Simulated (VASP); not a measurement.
# Sc12Pd in VASP: relaxation of the atoms with LDA

Aim: the relaxation of the atoms of Sc12Pd with LDA.

All numbers are computed with VASP 6.6.1; they aren't measurements. Logs are shortened: lines on timing, memory, paths and dates and some standing lists are left out, and cuts for length are marked.

### 1 The cell of the first run

The cell holds a slab with vacuum, 13 atoms: a = 6.620 Å, b = 6.620 Å, c = 18.276 Å, α = 90.00°, β = 90.00°, γ = 60.00°.

### 2 Relaxation of the atoms, LDA

Input file INCAR:

```
PREC = Accurate
ENCUT = 520
EDIFF = 1E-6
ISMEAR = -1
SIGMA = 0.15
LREAL = False
LASPH = True
NELM = 100
ALGO = Normal
ISIF = 2
LWAVE = False
LCHARG = False
IBRION = 2
NSW = 80
EDIFFG = -0.03
KPAR = 2
```

Input file KPOINTS:

```
Automatic mesh
0
Gamma
  3 3 1
```

Input file POSCAR:

```
Sc12Pd
1.0
    6.6200000000      0.0000000000      0.0000000000
    3.3100000000      5.7330880000      0.0000000000
    0.0000000000      0.0000000000     18.2761400000
Sc Pd
12 1
Selective dynamics
Direct
    0.0000000000      0.0000000000      0.0547161000  F F F
    0.5000000000      0.0000000000      0.0547161000  F F F
    0.0000000000      0.5000000000      0.0547161000  F F F
    0.5000000000      0.5000000000      0.0547161000  F F F
   -0.1666667000      0.3333333000      0.1990612000  T T T
    0.3333333000      0.3333333000      0.1990612000  T T T
   -0.1666667000      0.8333333000      0.1990612000  T T T
    0.3333333000      0.8333333000      0.1990612000  T T T
    0.0000000000      0.0000000000      0.3434062000  T T T
    0.5000000000      0.0000000000      0.3434062000  T T T
    0.0000000000      0.5000000000      0.3434062000  T T T
    0.5000000000      0.5000000000      0.3434062000  T T T
    0.1656368000      0.6677931000      0.4823852000  T T T
```

Potentials or basis: VASP PAW LDA potentials, release 64 (Sc_sv, Pd).

Command:

```bash
cat potpaw_LDA.64/Sc_sv/POTCAR potpaw_LDA.64/Pd/POTCAR > POTCAR
mpirun -np 4 vasp_std > vasp.out
```

OUTCAR:

```text
PREC = Accurate
   ENCUT = 520
   EDIFF = 1E-6
   ISMEAR = -1
   LREAL = False
   LASPH = True
   NELM = 100
   ISIF = 2
   IBRION = 2
   NSW = 80
   EDIFFG = -0.03

 ion  position               nearest neighbor table
   1  0.000  0.000  0.055-   5 3.26   8 3.26   7 3.26   3 3.31   3 3.31   4 3.31   4 3.31   2 3.31
                             2 3.31
   2  0.500  0.000  0.055-   6 3.26   7 3.26   8 3.26   4 3.31   3 3.31   4 3.31   3 3.31   1 3.31
                             1 3.31
   3  0.000  0.500  0.055-   7 3.26   6 3.26   5 3.26   1 3.31   1 3.31   2 3.31   2 3.31   4 3.31
                             4 3.31
   4  0.500  0.500  0.055-   8 3.26   5 3.26   6 3.26   2 3.31   1 3.31   2 3.31   1 3.31   3 3.31
                             3 3.31
   5  0.833  0.333  0.199-   9 3.26  12 3.26  11 3.26   1 3.26   4 3.26   3 3.26   7 3.31   7 3.31
                             8 3.31   8 3.31   6 3.31   6 3.31
   6  0.333  0.333  0.199-  10 3.26  11 3.26  12 3.26   2 3.26   3 3.26   4 3.26   8 3.31   7 3.31
                             8 3.31   7 3.31   5 3.31   5 3.31
   7  0.833  0.833  0.199-  11 3.26  10 3.26   9 3.26   3 3.26   2 3.26   1 3.26   5 3.31   5 3.31
                             6 3.31   6 3.31   8 3.31   8 3.31
   8  0.333  0.833  0.199-  12 3.26   9 3.26  10 3.26   4 3.26   1 3.26   2 3.26   6 3.31   5 3.31
                             6 3.31   5 3.31   7 3.31   7 3.31
   9  0.000  0.000  0.343-  13 3.17   5 3.26   8 3.26   7 3.26  11 3.31  11 3.31  12 3.31  12 3.31
                            10 3.31  10 3.31
  10  0.500  0.000  0.343-   6 3.26   7 3.26   8 3.26  12 3.31  11 3.31  12 3.31  11 3.31   9 3.31
                             9 3.31
  11  0.000  0.500  0.343-  13 3.18   7 3.26   6 3.26   5 3.26   9 3.31   9 3.31  10 3.31  10 3.31
                            12 3.31  12 3.31
  12  0.500  0.500  0.343-  13 3.18   8 3.26   5 3.26   6 3.26  10 3.31   9 3.31  10 3.31   9 3.31
                            11 3.31  11 3.31
  13  0.166  0.668  0.482-   9 3.17  11 3.18  12 3.18

  LATTYP: Found a hexagonal cell.
 ALAT       =     6.6199998501
 C/A-ratio  =     2.7607462861

  Lattice vectors:

 A1 = (  -3.3100000000,  -5.7330880000,   0.0000000000)
 A2 = (   6.6200000000,   0.0000000000,   0.0000000000)
 A3 = (   0.0000000000,   0.0000000000,  18.2761400000)

Analysis of symmetry for initial positions (statically):
=====================================================================
 Subroutine PRICEL returns:
 Original cell was already a primitive cell.

 Routine SETGRP: Setting up the symmetry group for a
 hexagonal supercell.

 Subroutine GETGRP returns: Found  1 space group operations
 (whereof  1 operations were pure point group operations)
 out of a pool of 24 trial point group operations.

The static configuration has the point symmetry C_1 .

Analysis of symmetry for dynamics (positions and initial velocities):
[... 156 lines left out ...]
   LEPSILON=     F    determine dielectric tensor
   LRPA    =     F    only Hartree local field effects (RPA)
 conjugate gradient relaxation of ions
 non-spin polarized calculation
  energy-cutoff  :      520.00
  volume of cell :      693.64
 maximum number of plane-waves:     18727
 NGX is ok and might be reduce to    50

--------------------------------------- Ionic step        1  -------------------------------------------

 number of electron     141.9999994 magnetization

 Free energy of the ion-electron system (eV)
  ---------------------------------------------------
  ext. energy  EPLUGINS =         0.00000000
  ---------------------------------------------------
  free energy    TOTEN  =       -79.84499116 eV

  energy without entropy =      -77.94818471  energy(sigma->0) =      -78.89658793

------------------------ aborting loop because EDIFF is reached ----------------------------------------

  FORCE on cell =-STRESS in cart. coord.  units (eV):
  Direction    XX          YY          ZZ          XY          YZ          ZX
  --------------------------------------------------------------------------------------
  -------------------------------------------------------------------------------------
  Total      -12.9720682    -12.9705311    -18.0085770      0.0006658     -0.0013983      0.0009316
  in kB      -29.9632372    -29.9596867    -41.5967026      0.0015380     -0.0032298      0.0021518
  external PRESSURE =     -33.8398755 kB  Pullay stress =       0.0000000 kB
[... 122 lines left out ...]
  FREE ENERGIE OF THE ION-ELECTRON SYSTEM (eV)
  ---------------------------------------------------
  free  energy   TOTEN  =       -81.3797789063 eV

  energy  without entropy=      -79.4744422734  energy(sigma->0) =      -80.42711059

[... ionic steps 4 to 17 ...]

--------------------------------------- Ionic step       18  -------------------------------------------

 number of electron     141.9999999 magnetization

------------------------ aborting loop because EDIFF is reached ----------------------------------------
[... 89 lines left out ...]
--------------------------------------- Ionic step       20  -------------------------------------------

 number of electron     141.9999998 magnetization

 Free energy of the ion-electron system (eV)
  ---------------------------------------------------
  ext. energy  EPLUGINS =         0.00000000
  ---------------------------------------------------
  free energy    TOTEN  =       -82.08259344 eV

  energy without entropy =      -80.31076910  energy(sigma->0) =      -81.19668127

 E-fermi :  -0.3736     XC(G=0):  -5.5822

 val. band max:       -0.3739244189   @ k =  -0.3333   0.3333   0.0000
 cond. band min:      -0.3432231157   @ k =  -0.3333   0.3333   0.0000
 fundamental gap:      0.0307013032
 Fermi energy:        -0.3735980276

 k-point     1 :       0.0000    0.0000    0.0000
  band No.  band energies     occupation
      1     -49.5643      2.00000
      2     -49.4353      2.00000
      3     -49.4002      2.00000
      4     -49.4001      2.00000
      5     -49.3923      2.00000
      6     -49.2472      2.00000
[... 419 lines left out ...]
     82       0.3030      0.02174
     83       0.3924      0.01204
 [bands above 83 left out]

------------------------ aborting loop because EDIFF is reached ----------------------------------------

  FORCE on cell =-STRESS in cart. coord.  units (eV):
  Direction    XX          YY          ZZ          XY          YZ          ZX
  --------------------------------------------------------------------------------------
  -------------------------------------------------------------------------------------
  Total       -7.6264518     -7.6191306     -0.3641184      0.0016526     -0.0070100      0.0031594
  in kB      -17.6157865    -17.5988758     -0.8410505      0.0038173     -0.0161920      0.0072977
  external PRESSURE =     -12.0185709 kB  Pullay stress =       0.0000000 kB
[... 28 lines left out ...]
  FREE ENERGIE OF THE ION-ELECTRON SYSTEM (eV)
  ---------------------------------------------------
  free  energy   TOTEN  =       -82.0825934352 eV

  energy  without entropy=      -80.3107690977  energy(sigma->0) =      -81.19668127

 reached required accuracy - stopping structural energy minimisation
```

It took 64 min on 4 MPI ranks of Intel Xeon Platinum 8375C at 2.90GHz (Ice Lake), shared host; peak memory 0.45 GiB.

Results:

| Item | Value |
| --- | --- |
| Free energy | -82.0826 eV |
| Energy gained by relaxing | 172.1 meV/atom |
| Ionic steps | 20 |
| Band gap on the k mesh | zero (bands 71 and 72 overlap by 0.12 eV) |

Step by step:
```
step  energy change (eV)  largest force on free atoms (eV/Å)  pressure (GPa)
   1              0.0000                              2.8889           -3.38
   2             -0.4946                              2.8728           -3.36
   3             -1.5348                              1.0363           -2.71
   4             -1.5225                              1.1077           -2.36
   5             -1.5500                              0.6947           -2.58
   6             -1.6784                              0.5828           -2.50
   7             -1.8121                              0.5715           -2.23
   8             -1.9254                              0.4684           -2.22
   9             -1.9539                              0.6590           -2.17
  10             -2.0363                              0.5858           -2.03
  11             -2.1737                              0.3552           -1.56
  12             -2.1807                              0.3390           -1.41
  13             -2.2117                              0.1816           -1.34
  14             -2.2213                              0.2328           -1.26
  15             -2.2321                              0.1301           -1.31
  16             -2.2321                              0.1312           -1.31
  17             -2.2342                              0.1003           -1.29
  18             -2.2364                              0.0472           -1.24
  19             -2.2365                              0.0572           -1.23
  20             -2.2376                              0.0268           -1.20
```

Final structure:
```xyz
13
Lattice="6.6200 0.0000 0.0000 3.3100 5.7331 0.0000 0.0000 0.0000 18.2761" Properties=species:S:1:pos:R:3 pbc="T T T"
Sc    0.0000    0.0000    1.0000
Sc    3.3100    0.0000    1.0000
Sc    1.6550    2.8665    1.0000
Sc    4.9650    2.8665    1.0000
Sc    6.6198    1.9115    3.3989
Sc    3.3099    1.8929    3.3982
Sc    8.2591    4.7869    3.3979
Sc    4.9807    4.7869    3.3980
Sc    3.3097    5.6706    5.8381
Sc    3.3099    0.0002    5.9035
Sc    1.7096    2.8988    5.8385
Sc    4.9097    2.8989    5.8388
Pd    3.3091    3.8240    7.5762
```

Caveat: the k points lie up to 0.37 Å⁻¹ apart; there is no dipole correction, which matters where the two faces differ.

The gap in the log of VASP goes by the Fermi energy; the results here count the filled bands.